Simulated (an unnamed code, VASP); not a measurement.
## BN: VASP beside the unnamed code

```
CELL_PARAMETERS angstrom
0.00000 1.86281 1.86281
1.86281 0.00000 1.86281
1.76693 1.76693 0.09587
ATOMIC_POSITIONS crystal
B 0.00000 0.00000 0.00000
N 0.75000 0.75000 0.75000
```

Alike in both runs: task single point; functional LDA; k mesh 12 × 12 × 12; occupations gaussian, width 0.05 eV; no spin polarisation.

|  | VASP | unnamed code |
| --- | --- | --- |
| version | VASP 6.6.1 | unnamed code |
| potentials or method | VASP PAW LDA potentials, release 64 (B, N) | scalar-relativistic, plane waves, PAW |
| plane-wave cutoff (eV) | 600 | 520 |
| valence electrons in the cell | 8 | 8 |

```tsv
	VASP	unnamed code	unnamed code less VASP
gap on the k mesh at the Fermi level (eV)	4.11	4.12	+0.010
least direct gap on the mesh (eV)	7.89	7.89	+0.006
pressure (GPa)	-10.7	-11.5	-0.79
traceless stress, the component that is largest in VASP (GPa)	24.34	24.18	-0.167
rms of the force components (eV/Å)	0.253	0.239	-0.0139
```

The unnamed code warns that its potentials were made for another functional, while VASP's fit it. LDA's correlation is that of Perdew and Zunger in VASP and of Perdew and Wang (1992) in the unnamed code. Atom by atom the forces differ by 0.014 eV/Å (rms over components).

Time and hardware:

- unnamed code: 5 s of wall time on 1 thread of an Arm Neoverse N1, started by `dft run input.yaml --threads 1 --pin off --max-ram 2048MiB --backend cpu --events-out ev --progress --plain --runs-dir out`.

Each run was timed once on a host shared with other jobs, which can slow it. A time includes anything else that the run computed. The unnamed code was a development build.
